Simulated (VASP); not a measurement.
# MgZr2N4 (I422) in VASP: single point with PBE

Aim: the single point of MgZr2N4 with PBE.

Everything below comes from runs of VASP 6.6.1. Logs are shortened: lines on timing, memory, paths and dates and some standing lists are left out, and cuts for length are marked.

### Step 1. The cell of the first run

Symmetry: I422, No. 97, tetragonal system. Conventional cell: a = 5.485 Å, b = 5.485 Å, c = 5.835 Å, α = 90.00°, β = 90.00°, γ = 90.00°. Mg (site symmetry 422) has 8 N at 2.45 Å and 4 Zr at 2.74 Å within 3.2 Å. Within 2.8 Å of Zr (site symmetry 222) lie 8 N at 2.15 to 2.73 Å and 2 Mg at 2.74 Å. Within 2.8 Å of N (site symmetry 2) lie 4 Zr at 2.15 to 2.73 Å and 2 Mg at 2.45 Å and 4 N at 2.79 Å.

The cell was generated, and may not be a known phase.

### Step 2. Single point, PBE

Input file INCAR:

```
SYSTEM = MgZr2N4
PREC = Accurate
ENCUT = 600
EDIFF = 1E-6
ISMEAR = 0
SIGMA = 0.2
LREAL = .FALSE.
LASPH = .TRUE.
NELM = 120
ALGO = Normal
ISIF = 2
LWAVE = .FALSE.
LCHARG = .FALSE.
GGA = PE
NBANDS = 32
GGA_COMPAT = .FALSE.
```

Input file KPOINTS:

```
Automatic mesh
0
G
  4 4 4
  0 0 0
```

Input file POSCAR:

```
MgZr2N4
1.0
   -2.7423873390      2.7423873390      2.9175797936
    2.7423873390     -2.7423873390      2.9175797936
    2.7423873390      2.7423873390     -2.9175797936
Mg Zr N
1 2 4
Direct
    0.5000000000      0.5000000000      0.0000000000
    0.0000000000      0.5000000000      0.5000000000
    0.5000000000      0.0000000000      0.5000000000
    0.5467625420      0.0467625420      0.0935250841
    0.4532374580      0.5467625420      0.5000000000
    0.0467625420      0.9532374580      0.5000000000
    0.9532374580      0.4532374580      0.9064749159
```

Potentials or basis: VASP PAW PBE potentials, release 64 (Mg, Zr_sv, N).

Started as:

```
cat potpaw_PBE.64/Mg/POTCAR potpaw_PBE.64/Zr_sv/POTCAR potpaw_PBE.64/N/POTCAR > POTCAR
mpirun -np 1 vasp_std > vasp.out
```

OUTCAR:

```text
SYSTEM = MgZr2N4
   PREC = Accurate
   ENCUT = 600
   EDIFF = 1E-6
   ISMEAR = 0
   LREAL = .FALSE.
   LASPH = .TRUE.
   NELM = 120
   ISIF = 2
   GGA = PE

 ion  position               nearest neighbor table
   1  0.500  0.500  0.000-   4 2.45   7 2.45   5 2.45   5 2.45   6 2.45   6 2.45   7 2.45   4 2.45
                             3 2.74   2 2.74   3 2.74   2 2.74
   2  0.000  0.500  0.500-   7 2.15   4 2.15   6 2.15   5 2.15   6 2.73   5 2.73   4 2.73   7 2.73
                             1 2.74   1 2.74   3 2.92   3 2.92   3 3.88   3 3.88   3 3.88   3 3.88
   3  0.500  0.000  0.500-   4 2.15   7 2.15   6 2.15   5 2.15   6 2.73   5 2.73   7 2.73   4 2.73
                             1 2.74   1 2.74   2 2.92   2 2.92   2 3.88   2 3.88   2 3.88   2 3.88
   4  0.547  0.047  0.094-   3 2.15   2 2.15   1 2.45   1 2.45   2 2.73   3 2.73
   5  0.453  0.547  0.500-   2 2.15   3 2.15   1 2.45   1 2.45   2 2.73   3 2.73
   6  0.047  0.953  0.500-   2 2.15   3 2.15   1 2.45   1 2.45   3 2.73   2 2.73
   7  0.953  0.453  0.906-   2 2.15   3 2.15   1 2.45   1 2.45   3 2.73   2 2.73

  LATTYP: Found a body centered tetragonal cell.
 ALAT       =     5.4847746780
 C/A-ratio  =     1.0638831912

  Lattice vectors:

 A1 = (  -2.7423873390,   2.7423873390,   2.9175797936)
 A2 = (   2.7423873390,  -2.7423873390,   2.9175797936)
 A3 = (   2.7423873390,   2.7423873390,  -2.9175797936)

Analysis of symmetry for initial positions (statically):
=====================================================================
 Subroutine PRICEL returns:
 Original cell was already a primitive cell.

 Routine SETGRP: Setting up the symmetry group for a
 body centered tetragonal supercell.

 Subroutine GETGRP returns: Found  8 space group operations
 (whereof  8 operations were pure point group operations)
 out of a pool of 16 trial point group operations.

The static configuration has the point symmetry D_4 .

Analysis of symmetry for dynamics (positions and initial velocities):
=====================================================================
 Subroutine PRICEL returns:
 Original cell was already a primitive cell.

 Routine SETGRP: Setting up the symmetry group for a
 body centered tetragonal supercell.

 Subroutine GETGRP returns: Found  8 space group operations
 (whereof  8 operations were pure point group operations)
 out of a pool of 16 trial point group operations.

The dynamic configuration has the point symmetry D_4 .

 Subroutine INISYM returns: Found  8 space group operations
 (whereof  8 operations are pure point group operations),
 and found     1 'primitive' translations

----------------------------------------------------------------------------------------

                                     Primitive cell

  volume of cell :      87.7688

  direct lattice vectors                    reciprocal lattice vectors
    -2.742387339  2.742387339  2.917579794     0.000000000  0.182322895  0.171374919
     2.742387339 -2.742387339  2.917579794     0.182322895  0.000000000  0.171374919
     2.742387339  2.742387339 -2.917579794     0.182322895  0.182322895  0.000000000

  length of vectors
     4.853210122  4.853210122  4.853210122     0.250221903  0.250221903  0.257843511

  position of ions in fractional coordinates (direct lattice)
     0.500000000  0.500000000  0.000000000
     0.000000000  0.500000000  0.500000000
     0.500000000  0.000000000  0.500000000
     0.546762542  0.046762542  0.093525084
     0.453237458  0.546762542  0.500000000
     0.046762542  0.953237458  0.500000000
     0.953237458  0.453237458  0.906474916

  ion indices of the primitive-cell ions
   primitive index   ion index
                 1           1
                 2           2
                 3           3
                 4           4
                 5           5
                 6           6
                 7           7

----------------------------------------------------------------------------------------

 KPOINTS: Automatic mesh

Automatic generation of k-mesh.
 Grid dimensions read from file:
 generate k-points for:    4    4    4

 Generating k-lattice:

  Cartesian coordinates                     Fractional coordinates (reciprocal lattice)
     0.000000000  0.045580724  0.042843730     0.250000000 -0.000000000  0.000000000
     0.045580724  0.000000000  0.042843730    -0.000000000  0.250000000  0.000000000
     0.045580724  0.045580724  0.000000000     0.000000000  0.000000000  0.250000000

  Length of vectors
     0.062555476  0.062555476  0.064460878

  Shift w.r.t. Gamma in fractional coordinates (k-lattice)
     0.000000000  0.000000000  0.000000000

 Subroutine IBZKPT returns following result:
 ===========================================

 Found     13 irreducible k-points:

 Following reciprocal coordinates:
            Coordinates               Weight
  0.000000  0.000000  0.000000      1.000000
  0.250000  0.000000  0.000000      8.000000
  0.500000  0.000000  0.000000      4.000000
  0.250000  0.250000  0.000000      8.000000
  0.500000  0.250000  0.000000     16.000000
 -0.250000  0.250000  0.000000      4.000000
  0.500000  0.500000  0.000000      2.000000
  0.250000  0.250000  0.250000      2.000000
 -0.250000  0.250000  0.250000      4.000000
  0.500000  0.500000  0.250000      4.000000
 -0.250000  0.500000  0.250000      8.000000
 -0.250000 -0.250000  0.250000      2.000000
  0.500000  0.500000  0.500000      1.000000
   k-points           NKPTS =     13   k-points in BZ     NKDIM =     13   number of bands    NBANDS=     32
   number of dos      NEDOS =    301   number of ions     NIONS =      7
   total plane-waves  NPLWV =  64000
   dimension x,y,z NGX =    40 NGY =   40 NGZ =   40
   dimension x,y,z NGXF=    80 NGYF=   80 NGZF=   80
   ions per type =               1   2   4
   NGX,Y,Z   is equivalent  to a cutoff of  13.70, 13.70, 13.70 a.u.
   NGXF,Y,Z  is equivalent  to a cutoff of  27.40, 27.40, 27.40 a.u.
 SYSTEM =  MgZr2N4
   PREC   = accura    normal or accurate (medium, high low for compatibility)
   ISTART =      0    job   : 0-new  1-cont  2-samecut
   ICHARG =      2    charge: 1-file 2-atom 10-const
   ISPIN  =      1    spin polarized calculation?
   LNONCOLLINEAR =      F non collinear calculations
   LSORBIT =      F    spin-orbit coupling
   LASPH  =      T    aspherical Exc in radial PAW
   ENCUT  =  600.0 eV  44.10 Ry    6.64 a.u.   9.69  9.69  9.69*2*pi/ulx,y,z
   NELM   =    120;   NELMIN=  2; NELMDL= -5     # of ELM steps
   EDIFF  = 0.1E-05   stopping-criterion for ELM
   LREAL  =      F    real-space projection
   EDIFFG = 0.1E-04   stopping-criterion for IOM
   NSW    =      0    number of steps for IOM
   IBRION =     -1    ionic relax: 0-MD 1-quasi-New 2-CG
   NFREE  =      0    steps in history (QN), initial steepest desc. (CG)
   ISIF   =      2    stress and relaxation
   ISYM   =      2    0-nonsym 1-usesym 2-fastsym
   POTIM  = 0.5000    time-step for ionic-motion
   TEBEG  =    0.0;   TEEND  =   0.0 temperature during run
   PSTRESS=    0.0 pullay stress
   NELECT =      46.0000    total number of electrons
   NUPDOWN=      -1.0000    fix difference up-down
   EMIN   =  10.00;   EMAX   =-10.00  energy-range for DOS
   EFERMI =   0.00;   METHOD = LEGACY
   ISMEAR =     0;   SIGMA  =   0.20  broadening in eV -4-tet -1-fermi 0-gaus
   EFERMI_NEDOS =   21; number of points for ismear=-14 and -15
   IALGO  =     38    algorithm
   IMIX   =      4    mixing-type and parameters
     AMIX     =   0.40;   BMIX     =  1.00
     AMIX_MAG =   1.60;   BMIX_MAG =  1.00
  volume/ion in A,a.u.               =      12.54        84.61
  Fermi-wavevector in a.u.,A,eV,Ry     =   1.319919  2.494286 23.703888  1.742187
  Thomas-Fermi vector in A             =   2.449783
   LORBIT       =      0    0 simple, 1 ext, 2 COOP (PROOUT), +10 PAW based schemes
   GGA     = PE    functional components
   LHFCALC =     F    Hartree Fock is set to
   AEXX    =    0.0000 exact exchange contribution
   IVDW    =     0    specifies the selected vdW correction
   LEPSILON=     F    determine dielectric tensor
   LRPA    =     F    only Hartree local field effects (RPA)
 non-spin polarized calculation
 Gauss-broadening in eV      SIGMA  =   0.20
  energy-cutoff  :      600.00
  volume of cell :       87.77
 maximum number of plane-waves:      2940
 NGX is ok and might be reduce to    40
   NGX = 19   NGY = 19   NGZ = 19

 number of electron      46.0000001 magnetization

 Free energy of the ion-electron system (eV)
  ---------------------------------------------------
  ext. energy  EPLUGINS =         0.00000000
  ---------------------------------------------------
  free energy    TOTEN  =       -53.87110154 eV

  energy without entropy =      -53.77638959  energy(sigma->0) =      -53.82374557

 E-fermi :   6.4290     XC(G=0): -11.1201

 val. band max:        6.4193509531   @ k =   0.5000   0.5000   0.2500
 cond. band min:       6.4826309347   @ k =   0.2500   0.0000   0.0000
 fundamental gap:      0.0632799816
 Fermi energy:         6.4290184864

 k-point     1 :       0.0000    0.0000    0.0000
  band No.  band energies     occupation
      1     -41.8884      2.00000
      2     -41.7304      2.00000
      3     -20.6424      2.00000
      4     -20.1213      2.00000
      5     -20.1213      2.00000
      6     -19.8513      2.00000
[... 24 lines left out ...]
     31      11.1914      0.00000
     32      11.5335      0.00000

 k-point     2 :       0.2500    0.0000    0.0000
  band No.  band energies     occupation
      1     -41.8654      2.00000
      2     -41.7537      2.00000
      3     -20.4730      2.00000
      4     -20.1515      2.00000
      5     -20.0945      2.00000
      6     -19.8941      2.00000
[... 24 lines left out ...]
     31      11.7146      0.00000
     32      11.9475      0.00000
[... 348 lines left out ...]
     31      12.8213      0.00000
     32      12.9154      0.00000

 k-point    13 :       0.5000    0.5000    0.5000
  band No.  band energies     occupation
      1     -41.8777      2.00000
      2     -41.7395      2.00000
      3     -20.7137      2.00000
      4     -20.2240      2.00000
      5     -20.2240      2.00000
      6     -19.7949      2.00000
[... 24 lines left out ...]
     31      13.5496      0.00000
     32      14.3555      0.00000

------------------------ aborting loop because EDIFF is reached ----------------------------------------

  FORCE on cell =-STRESS in cart. coord.  units (eV):
  Direction    XX          YY          ZZ          XY          YZ          ZX
  --------------------------------------------------------------------------------------
  -------------------------------------------------------------------------------------
  Total       -0.2089549     -0.2089549      0.1648341      0.0000000      0.0000000      0.0000000
  in kB       -3.8143706     -3.8143706      3.0089656      0.0000000      0.0000000      0.0000000
  external PRESSURE =      -1.5399252 kB  Pullay stress =       0.0000000 kB

 VOLUME and BASIS-vectors are now :
 -----------------------------------------------------------------------------
  energy-cutoff  :      600.00
  volume of cell :       87.77
      direct lattice vectors                 reciprocal lattice vectors
    -2.742387339  2.742387339  2.917579794     0.000000000  0.182322895  0.171374919
     2.742387339 -2.742387339  2.917579794     0.182322895  0.000000000  0.171374919
     2.742387339  2.742387339 -2.917579794     0.182322895  0.182322895  0.000000000

 POSITION                                       TOTAL-FORCE (eV/Angst)
 -----------------------------------------------------------------------------------
      0.00000      0.00000      2.91758        -0.000000      0.000000      0.000000
      2.74239      0.00000      0.00000        -0.000000      0.000000      0.000000
      0.00000      2.74239      0.00000         0.000000     -0.000000      0.000000
     -1.11471      1.62768      1.45879        -0.016515     -0.016515     -0.000000
      1.62768      1.11471      1.45879        -0.016515      0.016515      0.000000
      3.85710     -1.11471      1.45879         0.016515     -0.016515      0.000000
      1.11471      3.85710      1.45879         0.016515      0.016515      0.000000
 -----------------------------------------------------------------------------------
    total drift:                               -0.000000      0.000000     -0.000000

  FREE ENERGIE OF THE ION-ELECTRON SYSTEM (eV)
  ---------------------------------------------------
  free  energy   TOTEN  =       -53.8711015443 eV

  energy  without entropy=      -53.7763895907  energy(sigma->0) =      -53.82374557
```

It took 88 s on 1 thread of Intel Xeon 8481C, shared host; peak memory 0.26 GiB.

What came out:

```
Free energy            : -53.8711 eV
Pressure               : -0.2 GPa
Largest force          : 0.023 eV/Å
Band gap on the k mesh : zero (bands 23 and 24 overlap by 1.11 eV)
```

Forces in eV/Å, atoms in the order of the input:
```
Mg   0.000  0.000  0.000
Zr   0.000  0.000  0.000
Zr   0.000  0.000  0.000
N   -0.017 -0.017  0.000
N   -0.017  0.017  0.000
N    0.017 -0.017  0.000
N    0.017  0.017  0.000
```

Levels at points of the mesh, in eV from the Fermi level:
```
           k point  band 20  band 21  band 22  band 23  band 24  band 25  band 26  band 27
(0.00, 0.00, 0.00)    -0.95    -0.72    -0.21    -0.21     0.10     0.26     3.05     3.92
(0.50, 0.00, 0.00)    -2.04    -1.28    -0.99     0.10     0.23     2.73     2.78     3.54
(0.50, 0.50, 0.00)    -1.28    -1.19    -1.19    -0.66    -0.46     1.50     2.55     3.78
(0.50, 0.50, 0.50)    -1.64    -0.91     0.37     0.37     0.81     1.85     3.31     4.71
```

Caveat: the k points lie up to 0.39 Å⁻¹ apart, too coarse for converged energies and pressures of a metal.

The gap in the log of VASP goes by the Fermi energy; the results here count the filled bands.